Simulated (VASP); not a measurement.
# Y (P6_3/mmc) in VASP: notebook

Y is run at these levels: LDA; tasks: single point.

Program: VASP 6.6.1. These are calculated values, not measurements. Logs are shortened: lines on timing, memory, paths and dates and some standing lists are left out, and cuts for length are marked.

## 1. The cell of the first run

The structure is hexagonal, space group P6_3/mmc (No. 194). Conventional cell: a = 3.539 Å, b = 3.539 Å, c = 5.525 Å, α = 90.00°, β = 90.00°, γ = 120.00°. Within 4.5 Å of Y (site symmetry -6m2) lie 12 Y at 3.44 to 3.54 Å.

## 2. Single point, LDA

The input, INCAR:

```
ALGO = Normal
EDIFF = 1E-6
ENCUT = 520
GGA = CA
ISIF = 2
ISMEAR = -1
LASPH = True
LCHARG = False
LREAL = False
LWAVE = False
NBANDS = 18
NELM = 60
PREC = Accurate
SIGMA = 0.01
```

The input, KPOINTS:

```
k-points
0
Gamma
  10 10 6
```

The input, POSCAR:

```
Y
1.0
    3.5392700426      0.0000000000      0.0000000000
   -1.7696350213      3.0650977678      0.0000000000
    0.0000000000      0.0000000000      5.5248319794
Y
2
Direct
    0.3333333333      0.6666666667      0.2500000000
    0.6666666667      0.3333333333      0.7500000000
```

Potentials or basis: VASP PAW LDA potentials, release 64 (Y_sv).

Started as:

```sh
> cat potpaw_LDA.64/Y_sv/POTCAR > POTCAR
> mpirun -np 1 vasp_std > vasp.out
```

OUTCAR:

```text
EDIFF = 1E-6
   ENCUT = 520
   GGA = CA
   ISIF = 2
   ISMEAR = -1
   LASPH = True
   LREAL = False
   NELM = 60
   PREC = Accurate

 ion  position               nearest neighbor table
   1  0.333  0.667  0.250-   2 3.44   2 3.44   2 3.44   2 3.44   2 3.44   2 3.44
   2  0.667  0.333  0.750-   1 3.44   1 3.44   1 3.44   1 3.44   1 3.44   1 3.44

  LATTYP: Found a hexagonal cell.
 ALAT       =     3.5392700426
 C/A-ratio  =     1.5610088840

  Lattice vectors:

 A1 = (   3.5392700426,   0.0000000000,   0.0000000000)
 A2 = (  -1.7696350213,   3.0650977678,   0.0000000000)
 A3 = (   0.0000000000,   0.0000000000,   5.5248319794)

Analysis of symmetry for initial positions (statically):
=====================================================================
 Subroutine PRICEL returns:
 Original cell was already a primitive cell.

 Routine SETGRP: Setting up the symmetry group for a
 hexagonal supercell.

 Subroutine GETGRP returns: Found 24 space group operations
 (whereof 12 operations were pure point group operations)
 out of a pool of 24 trial point group operations.

The static configuration has the point symmetry D_3d.
 The point group associated with its full space group is D_6h.

Analysis of symmetry for dynamics (positions and initial velocities):
=====================================================================
 Subroutine PRICEL returns:
 Original cell was already a primitive cell.

 Routine SETGRP: Setting up the symmetry group for a
 hexagonal supercell.

 Subroutine GETGRP returns: Found 24 space group operations
 (whereof 12 operations were pure point group operations)
 out of a pool of 24 trial point group operations.

The dynamic configuration has the point symmetry D_3d.
 The point group associated with its full space group is D_6h.

 Subroutine INISYM returns: Found 24 space group operations
 (whereof 12 operations are pure point group operations),
 and found     1 'primitive' translations

----------------------------------------------------------------------------------------

                                     Primitive cell

  volume of cell :      59.9345

  direct lattice vectors                    reciprocal lattice vectors
     3.539270043  0.000000000  0.000000000     0.282544137  0.163126934  0.000000000
    -1.769635021  3.065097768  0.000000000     0.000000000  0.326253867  0.000000000
     0.000000000  0.000000000  5.524831979     0.000000000  0.000000000  0.181000980

  length of vectors
     3.539270043  3.539270043  5.524831979     0.326253867  0.326253867  0.181000980

  position of ions in fractional coordinates (direct lattice)
     0.333333333  0.666666667  0.250000000
     0.666666667  0.333333333  0.750000000

  ion indices of the primitive-cell ions
   primitive index   ion index
                 1           1
                 2           2

----------------------------------------------------------------------------------------

 KPOINTS: k-points

Automatic generation of k-mesh.
 Grid dimensions read from file:
 generate k-points for:   10   10    6

 Generating k-lattice:

  Cartesian coordinates                     Fractional coordinates (reciprocal lattice)
     0.028254414  0.016312693  0.000000000     0.100000000  0.000000000  0.000000000
     0.000000000  0.032625387  0.000000000     0.000000000  0.100000000  0.000000000
     0.000000000  0.000000000  0.030166830     0.000000000  0.000000000  0.166666667

  Length of vectors
     0.032625387  0.032625387  0.030166830

  Shift w.r.t. Gamma in fractional coordinates (k-lattice)
     0.000000000  0.000000000  0.000000000

 Subroutine IBZKPT returns following result:
 ===========================================

 Found     56 irreducible k-points:

 Following reciprocal coordinates:
            Coordinates               Weight
  0.000000  0.000000  0.000000      1.000000
  0.100000  0.000000  0.000000      6.000000
  0.200000  0.000000  0.000000      6.000000
  0.300000  0.000000  0.000000      6.000000
  0.400000 -0.000000  0.000000      6.000000
  0.500000  0.000000  0.000000      3.000000
[... 16 lines left out ...]
  0.300000  0.100000  0.166667     24.000000
  0.400000  0.100000  0.166667     24.000000
 [... further k-points ...]
   k-points           NKPTS =     56   k-points in BZ     NKDIM =     56   number of bands    NBANDS=     18
   number of dos      NEDOS =    301   number of ions     NIONS =      2
   total plane-waves  NPLWV =  32928
   dimension x,y,z NGX =    28 NGY =   28 NGZ =   42
   dimension x,y,z NGXF=    56 NGYF=   56 NGZF=   84
   ions per type =               2
   NGX,Y,Z   is equivalent  to a cutoff of  13.15, 13.15, 12.64 a.u.
   NGXF,Y,Z  is equivalent  to a cutoff of  26.30, 26.30, 25.28 a.u.
 SYSTEM =  unknown system
   PREC   = accura    normal or accurate (medium, high low for compatibility)
   ISTART =      0    job   : 0-new  1-cont  2-samecut
   ICHARG =      2    charge: 1-file 2-atom 10-const
   ISPIN  =      1    spin polarized calculation?
   LNONCOLLINEAR =      F non collinear calculations
   LSORBIT =      F    spin-orbit coupling
   LASPH  =      T    aspherical Exc in radial PAW
   ENCUT  =  520.0 eV  38.22 Ry    6.18 a.u.   6.58  6.58 10.27*2*pi/ulx,y,z
   NELM   =     60;   NELMIN=  2; NELMDL= -5     # of ELM steps
   EDIFF  = 0.1E-05   stopping-criterion for ELM
   LREAL  =      F    real-space projection
   EDIFFG = 0.1E-04   stopping-criterion for IOM
   NSW    =      0    number of steps for IOM
   IBRION =     -1    ionic relax: 0-MD 1-quasi-New 2-CG
   NFREE  =      0    steps in history (QN), initial steepest desc. (CG)
   ISIF   =      2    stress and relaxation
   ISYM   =      2    0-nonsym 1-usesym 2-fastsym
   POTIM  = 0.5000    time-step for ionic-motion
   TEBEG  =    0.0;   TEEND  =   0.0 temperature during run
   PSTRESS=    0.0 pullay stress
   NELECT =      22.0000    total number of electrons
   NUPDOWN=      -1.0000    fix difference up-down
   EMIN   =  10.00;   EMAX   =-10.00  energy-range for DOS
   EFERMI =   0.00;   METHOD = LEGACY
   ISMEAR =    -1;   SIGMA  =   0.01  broadening in eV -4-tet -1-fermi 0-gaus
   EFERMI_NEDOS =   21; number of points for ismear=-14 and -15
   IALGO  =     38    algorithm
   IMIX   =      4    mixing-type and parameters
     AMIX     =   0.40;   BMIX     =  1.00
     AMIX_MAG =   1.60;   BMIX_MAG =  1.00
  volume/ion in A,a.u.               =      29.97       202.23
  Fermi-wavevector in a.u.,A,eV,Ry     =   1.172168  2.215077 18.694117  1.373979
  Thomas-Fermi vector in A             =   2.308601
   LORBIT       =      0    0 simple, 1 ext, 2 COOP (PROOUT), +10 PAW based schemes
   GGA     = CA    functional components
   LHFCALC =     F    Hartree Fock is set to
   AEXX    =    0.0000 exact exchange contribution
   IVDW    =     0    specifies the selected vdW correction
   LEPSILON=     F    determine dielectric tensor
   LRPA    =     F    only Hartree local field effects (RPA)
 non-spin polarized calculation
  energy-cutoff  :      520.00
  volume of cell :       59.93
 maximum number of plane-waves:      1641
 NGX is ok and might be reduce to    28
   NGX = 13   NGY = 13   NGZ = 21

 number of electron      22.0000000 magnetization

 Free energy of the ion-electron system (eV)
  ---------------------------------------------------
  ext. energy  EPLUGINS =         0.00000000
  ---------------------------------------------------
  free energy    TOTEN  =       -13.89729381 eV

  energy without entropy =      -13.89590068  energy(sigma->0) =      -13.89659725

 E-fermi :   3.3154     XC(G=0): -10.0054

 val. band max:        3.3106576678   @ k =   0.2000   0.0000   0.3333
 cond. band min:       3.3156622177   @ k =   0.4000   0.2000   0.3333
 fundamental gap:      0.0050045500
 Fermi energy:         3.3154466483

 k-point     1 :       0.0000    0.0000    0.0000
  band No.  band energies     occupation
      1     -38.9609      2.00000
      2     -38.8471      2.00000
      3     -19.4938      2.00000
      4     -18.8416      2.00000
      5     -18.8416      2.00000
      6     -18.7179      2.00000
[... 10 lines left out ...]
     17       6.1757      0.00000
     18       6.1757      0.00000

 k-point     2 :       0.1000    0.0000    0.0000
  band No.  band energies     occupation
      1     -38.9534      2.00000
      2     -38.8445      2.00000
      3     -19.4695      2.00000
      4     -18.8908      2.00000
      5     -18.8583      2.00000
      6     -18.7697      2.00000
[... 10 lines left out ...]
     17       5.9351      0.00000
     18       5.9593      0.00000

 k-point     3 :       0.2000    0.0000    0.0000
  band No.  band energies     occupation
      1     -38.9332      2.00000
      2     -38.8385      2.00000
      3     -19.4015      2.00000
      4     -19.0199      2.00000
      5     -18.9003      2.00000
      6     -18.8999      2.00000
[... 10 lines left out ...]
     17       6.3597      0.00000
     18       6.5296      0.00000

 k-point     4 :       0.3000    0.0000    0.0000
  band No.  band energies     occupation
      1     -38.9063      2.00000
      2     -38.8328      2.00000
      3     -19.3034      2.00000
      4     -19.1798      2.00000
      5     -19.0515      2.00000
      6     -18.9492      2.00000
[... 10 lines left out ...]
     17       7.1381      0.00000
     18       7.4230      0.00000

 k-point     5 :       0.4000   -0.0000    0.0000
  band No.  band energies     occupation
      1     -38.8813      2.00000
      2     -38.8313      2.00000
      3     -19.3084      2.00000
      4     -19.2005      2.00000
      5     -19.1681      2.00000
      6     -18.9872      2.00000
[... 10 lines left out ...]
     17       8.2288      0.00000
     18       8.4155      0.00000

 k-point     6 :       0.5000    0.0000    0.0000
  band No.  band energies     occupation
      1     -38.8699      2.00000
      2     -38.8326      2.00000
      3     -19.3573      2.00000
      4     -19.2114      2.00000
      5     -19.1471      2.00000
      6     -19.0015      2.00000
[... 10 lines left out ...]
     17       9.1126      0.00000
     18       9.2886      0.00000

 k-point     7 :       0.1000    0.1000    0.0000
  band No.  band energies     occupation
      1     -38.9396      2.00000
      2     -38.8403      2.00000
      3     -19.4234      2.00000
      4     -18.9668      2.00000
      5     -18.9196      2.00000
      6     -18.8331      2.00000
[... 10 lines left out ...]
     17       6.0668      0.00000
     18       6.4348      0.00000

 k-point     8 :       0.2000    0.1000    0.0000
  band No.  band energies     occupation
      1     -38.9160      2.00000
      2     -38.8344      2.00000
      3     -19.3398      2.00000
      4     -19.0989      2.00000
      5     -19.0309      2.00000
      6     -18.9087      2.00000
[... 10 lines left out ...]
     17       6.6205      0.00000
     18       7.2889      0.00000
[... 229 lines left out ...]
     17       8.1806      0.00000
     18       8.2023      0.00000

 k-point    20 :       0.5000    0.0000    0.1667
  band No.  band energies     occupation
      1     -38.8674      2.00000
      2     -38.8351      2.00000
      3     -19.3977      2.00000
      4     -19.2608      2.00000
      5     -19.0772      2.00000
      6     -18.9878      2.00000
[... 10 lines left out ...]
     17       8.8120      0.00000
     18       9.0936      0.00000

 k-point    21 :       0.1000    0.1000    0.1667
  band No.  band energies     occupation
      1     -38.9330      2.00000
      2     -38.8470      2.00000
      3     -19.3869      2.00000
      4     -18.9499      2.00000
      5     -18.9257      2.00000
      6     -18.8568      2.00000
[... 10 lines left out ...]
     17       6.2944      0.00000
     18       6.6485      0.00000

 k-point    22 :       0.2000    0.1000    0.1667
  band No.  band energies     occupation
      1     -38.9105      2.00000
      2     -38.8399      2.00000
      3     -19.3331      2.00000
      4     -19.0785      2.00000
      5     -19.0351      2.00000
      6     -18.9186      2.00000
[... 10 lines left out ...]
     17       6.8204      0.00000
     18       7.2936      0.00000

 k-point    23 :       0.3000    0.1000    0.1667
  band No.  band energies     occupation
      1     -38.8857      2.00000
      2     -38.8352      2.00000
      3     -19.3220      2.00000
      4     -19.1910      2.00000
      5     -19.0979      2.00000
      6     -18.9765      2.00000
[... 10 lines left out ...]
     17       7.8483      0.00000
     18       8.0831      0.00000

 k-point    24 :       0.4000    0.1000    0.1667
  band No.  band energies     occupation
      1     -38.8675      2.00000
      2     -38.8350      2.00000
      3     -19.3715      2.00000
      4     -19.2420      2.00000
      5     -19.0890      2.00000
      6     -18.9975      2.00000
[... 10 lines left out ...]
     17       8.4649      0.00000
     18       8.7414      0.00000

 [... further k-points ...]

------------------------ aborting loop because EDIFF is reached ----------------------------------------

  FORCE on cell =-STRESS in cart. coord.  units (eV):
  Direction    XX          YY          ZZ          XY          YZ          ZX
  --------------------------------------------------------------------------------------
  -------------------------------------------------------------------------------------
  Total        0.0426603      0.0426603     -0.2367868      0.0000000      0.0000000      0.0000000
  in kB        1.1404011      1.1404011     -6.3298144      0.0000000      0.0000000      0.0000000
  external PRESSURE =      -1.3496707 kB  Pullay stress =       0.0000000 kB

 VOLUME and BASIS-vectors are now :
 -----------------------------------------------------------------------------
  energy-cutoff  :      520.00
  volume of cell :       59.93
      direct lattice vectors                 reciprocal lattice vectors
     3.539270043  0.000000000  0.000000000     0.282544137  0.163126934  0.000000000
    -1.769635021  3.065097768  0.000000000     0.000000000  0.326253867  0.000000000
     0.000000000  0.000000000  5.524831979     0.000000000  0.000000000  0.181000980

 POSITION                                       TOTAL-FORCE (eV/Angst)
 -----------------------------------------------------------------------------------
     -0.00000      2.04340      1.38121         0.000000     -0.000000      0.000000
      1.76964      1.02170      4.14362        -0.000000      0.000000      0.000000
 -----------------------------------------------------------------------------------
    total drift:                               -0.000000      0.000000     -0.000000

  FREE ENERGIE OF THE ION-ELECTRON SYSTEM (eV)
  ---------------------------------------------------
  free  energy   TOTEN  =       -13.8972938068 eV

  energy  without entropy=      -13.8959006839  energy(sigma->0) =      -13.89659725
```

Run time: 50 s. Hardware: 1 thread of Intel Xeon 8259CL, shared host; peak memory 0.2 GiB.

What came out:

- Free energy: -13.8973 eV
- Pressure: -0.1 GPa
- Band gap on the k mesh: zero (bands 11 and 12 overlap by 1.77 eV)

Stress tensor (GPa, compression positive):
```
 0.11  0.00  0.00
 0.00  0.11  0.00
 0.00  0.00 -0.63
```

## 3. Single point, LDA

The input, INCAR:

```
SYSTEM = Y
ALGO = Normal
EDIFF = 1E-6
ENCUT = 520
GGA = CA
ISIF = 2
ISMEAR = -1
LASPH = .True.
LCHARG = .False.
LREAL = .False.
LWAVE = .False.
NBANDS = 18
NELM = 100
PREC = Accurate
SIGMA = 0.03
```

The input, KPOINTS:

```
k-points
0
Gamma
  10 10 6
  0 0 0
```

POSCAR is that of step 2.

Potentials or basis: VASP PAW LDA potentials, release 64 (Y_sv).

Started as:

```sh
> cat potpaw_LDA.64/Y_sv/POTCAR > POTCAR
> mpirun -np 1 vasp_std > vasp.out
```

It took 51 s on 1 thread of Intel Xeon 8259CL, shared host; peak memory 0.2 GiB.

Results (log left out):

| Property | Result |
| --- | --- |
| Free energy | -13.9018 eV |
| Pressure | -0.2 GPa |
| Band gap on the k mesh | zero (bands 11 and 12 overlap by 1.77 eV) |

Stress tensor (GPa, compression positive):
```
 0.03  0.00  0.00
 0.00  0.03  0.00
 0.00  0.00 -0.53
```

Levels at points of the mesh, in eV from the Fermi level:
```csv
k point,band 9,band 10,band 11,band 12,band 13,band 14
"(0.00, 0.00, 0.00)",-4.84,-2.04,1.29,1.73,1.73,2.12
"(0.50, 0.00, 0.00)",-1.75,-1.41,-0.98,0.07,1.41,1.54
"(0.00, 0.00, 0.50)",-3.27,-3.27,0.97,0.97,1.64,1.64
"(0.50, 0.00, 0.50)",-1.83,-1.83,0.01,0.01,1.66,1.66
```

## 4. Single point, LDA

The input, INCAR:

```
  PREC = Accurate
  ENCUT = 520
  EDIFF = 1E-7
  ISMEAR = -1
  SIGMA = 0.1
  LREAL = False
  LASPH = True
  NELM = 100
  ALGO = Normal
  ISIF = 2
  LWAVE = False
  LCHARG = True
  LELF = True
  LVHAR = True
  NBANDS = 18
```

The input, KPOINTS:

```
regular mesh
0
Gamma
  10 10 6
```

POSCAR is that of step 3.

Started as:

```sh
> cat potpaw_LDA.64/Y_sv/POTCAR > POTCAR
> mpirun -np 1 vasp_std > vasp.out
```

Run time: 64 s. Hardware: 1 thread of Intel Xeon 8259CL, shared host; peak memory 0.2 GiB.

It converged, with:

| Item | Value |
| --- | --- |
| Free energy | -13.9531 eV |
| Pressure | -0.1 GPa |
| Band gap on the k mesh | zero (bands 11 and 12 overlap by 1.76 eV) |

Levels at points of the mesh, in eV from the Fermi level:
| k point | band 8 | band 9 | band 10 | band 11 | band 12 | band 13 | band 14 | band 15 |
| --- | --- | --- | --- | --- | --- | --- | --- | --- |
| (0.00, 0.00, 0.00) | -21.95 | -4.81 | -2.02 | 1.31 | 1.76 | 1.76 | 2.14 | 2.44 |
| (0.50, 0.00, 0.00) | -22.07 | -1.72 | -1.38 | -0.96 | 0.09 | 1.43 | 1.56 | 2.24 |
| (0.00, 0.00, 0.50) | -22.06 | -3.25 | -3.25 | 0.99 | 0.99 | 1.66 | 1.66 | 1.66 |
| (0.50, 0.00, 0.50) | -22.16 | -1.81 | -1.81 | 0.03 | 0.03 | 1.68 | 1.68 | 2.91 |

## 5. Single point, LDA

The input, INCAR:

```
PREC     = Accurate       # precision mode
ENCUT    = 520            # plane-wave cutoff, eV
EDIFF    = 1E-6           # SCF threshold, eV
ISMEAR   = -1             # smearing method
SIGMA    = 0.2            # smearing width, eV
LREAL    = False          # projectors in reciprocal space
LASPH    = True           # aspherical terms in the spheres
NELM     = 80             # most SCF steps
ALGO     = Normal         # electronic algorithm
ISIF     = 2              # what is computed and relaxed
LWAVE    = False          # write WAVECAR
LCHARG   = False          # write CHGCAR
GGA      = CA             # functional
NBANDS   = 18             # bands
```

The input, KPOINTS:

```
Automatic mesh
0
Gamma
  10 10 6
```

POSCAR is that of step 4.

Started as:

```sh
> cat potpaw_LDA.64/Y_sv/POTCAR > POTCAR
> mpirun -np 1 vasp_std > vasp.out
```

Wall time 54 s (1 thread of Intel Xeon 8259CL, shared host); peak memory 0.2 GiB.

Results (log left out):

```yaml
Free_energy: -14.1093 eV
Pressure: 0.2 GPa
Band_gap_on_the_k_mesh: zero (bands 11 and 12 overlap by 1.76 eV)
```

Stress tensor (GPa, compression positive):
```
0.04 0.00 0.00
0.00 0.04 0.00
0.00 0.00 0.55
```

Levels at points of the mesh, in eV from the Fermi level:
| k point | band 7 | band 8 | band 9 | band 10 | band 11 | band 12 | band 13 | band 14 | band 15 | band 16 |
| --- | --- | --- | --- | --- | --- | --- | --- | --- | --- | --- |
| (0.00, 0.00, 0.00) | -21.99 | -21.95 | -4.81 | -2.01 | 1.31 | 1.77 | 1.77 | 2.15 | 2.45 | 2.45 |
| (0.50, 0.00, 0.00) | -22.16 | -22.06 | -1.72 | -1.38 | -0.96 | 0.10 | 1.44 | 1.56 | 2.25 | 5.43 |
| (0.00, 0.00, 0.50) | -22.05 | -22.05 | -3.24 | -3.24 | 0.99 | 0.99 | 1.67 | 1.67 | 1.67 | 1.67 |
| (0.50, 0.00, 0.50) | -22.15 | -22.15 | -1.81 | -1.81 | 0.04 | 0.04 | 1.69 | 1.69 | 2.91 | 2.91 |

## 6. Overview

```tsv
smearing	gap on the mesh (eV)	pressure (GPa)
fermi-dirac 0.01 eV	none	-0.1
fermi-dirac 0.03 eV	none	-0.2
fermi-dirac 0.1 eV	none	-0.1
fermi-dirac 0.2 eV	none	0.2
```

Alike in all rows: task single point; level LDA; potentials or basis VASP PAW LDA potentials, release 64 (Y_sv); no spin polarisation; cell as given; k mesh 10 × 10 × 6; cutoff (eV) 520.

Absolute energies hang on the potentials; compare differences alone.

The gap in the log of VASP goes by the Fermi energy; the results here count the filled bands.